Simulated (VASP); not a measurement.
Wanted: the native input for a VASP 6.6.1 run.

```
Task                   : single point
Functional             : PBE
Potentials or basis    : VASP PAW PBE potentials, release 64 (Si, C, H, Ga_d)
Cutoff                 : 520 eV
k mesh                 : 3 × 2 × 1
Occupations            : gaussian, width 0.03 eV
Spin                   : no spin polarisation
Dipole correction      : no
Further INCAR settings : LREAL = Auto; ALGO = Normal; EDIFF = 1e-06; NBANDS = 129; NELMDL = -8
```

The structure of GaSi20H9C23 lies in POSCAR:

```
GaSi20H9C23
1.0
    6.1659711319      0.0000000000      0.0000000000
    0.0000000000      8.7200000000      0.0000000000
    0.0000000000      0.0000000000     21.6659711319
Si C H Ga
20 23 9 1
Direct
    0.0000000000      0.0000000000      0.1153883200
    0.7500000000      0.2500000000      0.1865364200
    0.2500000000      0.2500000000      0.1865364200
    0.5000000000      0.0000000000      0.1153883200
    0.5004856400      0.0042654900      0.2568223300
    0.2523168000      0.2530022400      0.3307740600
    0.7481842200      0.2536380700      0.3305802300
    1.0005725500      0.0047329100      0.2564896300
    0.9998542800      0.0274337600      0.3864512500
    0.5010771600      0.0264816300      0.3881944500
    0.0000000000      0.5000000000      0.1153883200
    0.7500000000      0.7500000000      0.1865364200
    0.2500000000      0.7500000000      0.1865364200
    0.5000000000      0.5000000000      0.1153883200
    0.5005507800      0.5025180200      0.2581149200
    0.2518221900      0.7513913800      0.3295921000
    0.7513701200      0.7497326300      0.3308666200
    0.9990270300      0.5043166900      0.2563748500
    0.9948665400      0.5268706300      0.3871835700
    0.5071496200      0.5050692100      0.4017252100
    0.0000000000      0.3750000000      0.1865364200
    0.5000000000      0.3750000000      0.1865364200
    0.7500000000      0.1250000000      0.1153883200
    0.2500000000      0.1250000000      0.1153883200
    0.4995204200      0.3773564500      0.3298117400
    1.0009021800      0.3746916600      0.3283247400
    0.2506514400      0.1282541700      0.2580707400
    0.7503520100      0.1283861000      0.2580928700
    0.7510624600      0.1245588300      0.3988340100
    0.2498001200      0.1234602900      0.3991459000
    0.0000000000      0.8750000000      0.1865364200
    0.5000000000      0.8750000000      0.1865364200
    0.7500000000      0.6250000000      0.1153883200
    0.2500000000      0.6250000000      0.1153883200
    0.5012977800      0.8731843300      0.3291772600
    1.0012991000      0.8731250900      0.3280053100
    0.2501372600      0.6265294100      0.2584377700
    0.7492140800      0.6275197900      0.2578663500
    0.7513081100      0.6267204800      0.3998706600
    0.2504564600      0.6247474500      0.4005947000
    0.5030927100      0.4039088000      0.4785291300
    0.0314379800      0.6356683000      0.5466839200
    0.4562576100      0.8723628000      0.5067058200
    0.6406361800      0.3243733400      0.4818981900
    0.5201173900      0.4896671600      0.5156854900
    0.3538729000      0.3374995100      0.4851767100
    0.8908862900      0.7124688200      0.5501172800
    0.1093946800      0.6291291500      0.5921683400
   -0.0287120400      0.5218330300      0.5336221600
    0.5336666500      0.8409583500      0.5506655500
    0.5888003500      0.8698442100      0.4722607900
    0.3899327300      0.9882775900      0.5118453200
    0.2348247300      0.7173889100      0.4850482100
```

One way to write it, as run:

INCAR

```
SYSTEM = GaSi20H9C23
  ALGO = Normal
  EDIFF = 1E-6
  ENCUT = 520
  GGA = PE
  GGA_COMPAT = .False.
  ISIF = 2
  ISMEAR = 0
  LASPH = .True.
  LCHARG = .True.
  LELF = .True.
  LREAL = Auto
  LVHAR = .True.
  LWAVE = .False.
  NBANDS = 129
  NELM = 120
  NELMDL = -8
  PREC = Accurate
  SIGMA = 0.03
```

KPOINTS

```
k-points
0
Gamma
  3 2 1
  0 0 0
```

Potentials or basis: VASP PAW PBE potentials, release 64 (Si, C, H, Ga_d).

Run with:

```sh
$ cat potpaw_PBE.64/Si/POTCAR potpaw_PBE.64/C/POTCAR potpaw_PBE.64/H/POTCAR potpaw_PBE.64/Ga_d/POTCAR > POTCAR
$ mpirun -np 1 vasp_std > vasp.out
```

It gave:

```yaml
Largest_force: 3.343 eV/Å
Band_gap_on_the_k_mesh: 0.02 eV (least direct gap 0.05 eV)
```

Run time: 61 min on 1 thread of Intel Xeon 8259CL, with other jobs on the host, peak memory 1.3 GiB.
